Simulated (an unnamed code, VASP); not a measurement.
Given: the input of a run of VASP 6.6.1 on Cu2O.

The input POSCAR:

```
Cu2O
1.0
    4.2882127427      0.0000000000      0.0000000000
    0.0000000000      4.2882127427      0.0000000000
    0.0000000000      0.0000000000      4.2882127427
Cu O
4 2
Direct
    0.7500000000      0.2500000000      0.7500000000
    0.7500000000      0.7500000000      0.2500000000
    0.2500000000      0.7500000000      0.7500000000
    0.2500000000      0.2500000000      0.2500000000
    0.5000000000      0.5000000000      0.5000000000
    0.0000000000      0.0000000000      0.0000000000
```

INCAR.step1

```
SYSTEM = Cu2O
ALGO = Normal
EDIFF = 1E-5
ENCUT = 660
GGA = PE
GGA_COMPAT = .FALSE.
ISMEAR = -1
LASPH = .TRUE.
LCHARG = .FALSE.
LREAL = .FALSE.
LWAVE = .TRUE.
NBANDS = 37
NELM = 120
PREC = Accurate
SIGMA = 0.05
```

The input INCAR.step2:

```
SYSTEM = Cu2O
ALGO = Normal
BPARAM = 11.95
CPARAM = 0.0093
EDIFF = 1E-6
ENCUT = 660
GGA_COMPAT = .FALSE.
ISIF = 2
ISMEAR = -1
ISTART = 1
IVDW_NL = 2
LASPH = .TRUE.
LCHARG = .FALSE.
LMIXTAU = .TRUE.
LREAL = .FALSE.
LUSE_VDW = .TRUE.
LWAVE = .FALSE.
METAGGA = R2SCAN
NBANDS = 37
NELM = 120
PREC = Accurate
SIGMA = 0.05
```

Contents of KPOINTS:

```
k-points
0
G
  6 6 6
  0 0 0
```

Potentials or basis: VASP PAW PBE potentials, release 64 (Cu, O).

Run with:

```sh
$ cat potpaw_PBE.64/Cu/POTCAR potpaw_PBE.64/O/POTCAR > POTCAR
$ cp INCAR.step1 INCAR
$ mpirun -np 1 vasp_std > vasp.out
$ cp INCAR.step2 INCAR
$ mpirun -np 1 vasp_std > vasp.out
```

**Question.** Translate it to the unnamed code. Potentials there: unnamed-code PAW.

**Answer.** As run (the cutoff follows the program's own potentials):

input.yaml

```yaml
crystal:
  lattice:
    - [4.2882127427, 0.0, 0.0]
    - [0.0, 4.2882127427, 0.0]
    - [0.0, 0.0, 4.2882127427]
  atoms:
    - { symbol: Cu, position: [0.75, 0.25, 0.75] }
    - { symbol: Cu, position: [0.75, 0.75, 0.25] }
    - { symbol: Cu, position: [0.25, 0.75, 0.75] }
    - { symbol: Cu, position: [0.25, 0.25, 0.25] }
    - { symbol: O, position: [0.5, 0.5, 0.5] }
    - { symbol: O, position: [0.0, 0.0, 0.0] }
hamiltonian:
  xc: r2scan
  pseudopotentials: { kind: paw }
  dispersion: rvv10
kpoints:
  mp_grid: { grid: [6, 6, 6] }
scf:
  occupations: { method: fermi_dirac, width: 0.05 }
output:
  forces: true
  stress: true
  eigenvalues: true
```

Potentials or basis: unnamed-code PAW.

Launch:

```sh
$ dft run input.yaml --threads 2 --pin off --max-ram 5120MiB --backend cpu --events-out ev --progress --plain --runs-dir out
```

Both were run:

|  | VASP | unnamed code | unnamed code less VASP |
| --- | --- | --- | --- |
| gap on the k mesh at the Fermi level (eV) | 0.71 | 0.72 | +0.005 |
| least direct gap on the mesh (eV) | 0.71 | 0.72 | +0.005 |
| pressure (GPa) | -4.2 | -5.0 | -0.82 |

VASP's potentials were made for PBE, not for r2SCAN. VASP's potentials hold 56 valence electrons a cell and the unnamed code's 88, so a difference there can come from the potentials and not from the codes.

Run times:

- unnamed code: 7.6 s of wall time on 2 threads of an Arm Neoverse V1, started by `dft run input.yaml --threads 2 --pin off --max-ram 5120MiB --backend cpu --events-out ev --progress --plain --runs-dir out`.

Each run was timed once on a host shared with other jobs, which can slow it. A run may also have computed things that aren't shown. The unnamed code was a development build.
